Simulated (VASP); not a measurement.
A run of VASP 6.6.1 is set up as follows.

File INCAR:

```
SYSTEM = LiReS4O2
ALGO = Normal
EDIFF = 1E-6
ENCUT = 650
GGA = PE
GGA_COMPAT = .False.
ISIF = 2
ISMEAR = -1
LASPH = .True.
LCHARG = .True.
LELF = .True.
LREAL = .False.
LVHAR = .True.
LWAVE = .False.
NBANDS = 60
NELM = 120
PREC = Accurate
SIGMA = 0.05
```

The input KPOINTS:

```
k-points
0
Gamma
  3 3 2
  0 0 0
```

File POSCAR:

```
LiReS4O2
1.0
    5.5042730000      0.0096890000     -0.0080390000
    0.0096890000      5.4948390000      0.0013230000
   -0.0151020000      0.0024860000     10.3004040000
Re S O Li
2 8 4 2
Direct
    0.9840431344      0.5131346992      0.7824008501
    0.5237286088      0.0122515911      0.2124186629
    0.1777228598      0.2643537182      0.2630421073
    0.2941892101      0.7595249151      0.7306822272
    0.7942930734      0.7116222238      0.2556499576
    0.7132017989      0.2193532265      0.7418036443
    0.1697003942      0.3069945076      0.5886483742
    0.3234168878      0.8251975872      0.4032699312
    0.8242773252      0.7047687318      0.5900496676
    0.6915493085      0.1796983562      0.3926158259
    0.2014826476      0.3072054573      0.8987558436
    0.3038042719      0.8145340930      0.0980447615
    0.8087493986      0.6938759062      0.8904411457
    0.6952920630      0.2107769960      0.1000230277
   -0.0097275571      0.4939859219      0.4099522948
    0.5030650805      1.0036126991      0.5963808177
```

Potentials or basis: VASP PAW PBE potentials, release 64 (Re, S, O, Li_sv).

The run is started by

```bash
$ cat potpaw_PBE.64/Re/POTCAR potpaw_PBE.64/S/POTCAR potpaw_PBE.64/O/POTCAR potpaw_PBE.64/Li_sv/POTCAR > POTCAR
$ mpirun -np 1 vasp_std > vasp.out
```

**Question.** Estimate the largest force.

**Answer.** 7.858 eV/Å.

**Question.** Predict the pressure.

**Answer.** -2.9 GPa.

Forces in eV/Å, atoms in the order of the input:
```
Re   1.635 -2.233  5.994
Re  -1.690 -1.396 -7.546
S    0.721 -0.746 -0.153
S    0.185  0.206 -0.107
S   -0.092  0.166 -0.498
S   -0.160 -0.227  0.107
S    0.261 -0.032  0.174
S   -0.343  0.460 -0.049
S    0.070  0.244 -0.029
S    0.294  0.608  1.145
O   -2.737  2.706 -3.252
O    2.884  2.571  3.192
O    0.914 -0.814 -1.273
O   -1.969 -2.003  2.542
Li   0.109  0.347  0.326
Li  -0.081  0.145 -0.572
```

Caveat: forces of over 1 eV/Å act on the atoms, so gaps and moduli don't describe the material at rest.

The PBE single point behind this (16 atoms in its input) took 11 min of wall time on one MPI rank of Intel Xeon Platinum 8259CL (Skylake/Cascade Lake). The host was shared with other jobs.
